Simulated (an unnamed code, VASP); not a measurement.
# Two plane-wave programs on W

```
W
1.0
    -1.56769    1.56769    1.56769
     1.56769   -1.56769    1.56769
     1.56769    1.56769   -1.56769
W
1
Direct
  0.00000 0.00000 0.00000
```

Alike in both runs: task single point; functional LDA; k mesh 14 × 14 × 14; occupations gaussian, width 0.1 eV; no spin polarisation.

|  | VASP | unnamed code |
| --- | --- | --- |
| version | VASP 6.6.1 | unnamed code |
| potentials or method | VASP PAW LDA potentials, release 64 (W_sv), cutoff 520 eV | plane waves (420 eV) with PAW, scalar-relativistic |
| valence electrons in the cell | 14 | 14 |

VASP gave:

| Quantity | Value |
| --- | --- |
| pressure (GPa) | 1.9 |

Task: Estimate the unnamed code's values.

Result: Pressure (GPa): 0.0.

LDA's correlation is that of Perdew and Zunger in VASP and of Perdew and Wang (1992) in the unnamed code.

Spin-orbit coupling is off throughout.

Cost of the runs:

- unnamed code: 0.73 s of wall time on 2 threads of an Arm Neoverse V2, started by `dft run input.yaml --threads 2 --pin off --max-ram 5120MiB --backend cpu --events-out ev --progress --plain --runs-dir out`.

Each run was timed once on a shared host, so it is rough. A time includes anything else that the run computed. The unnamed code was a development build.
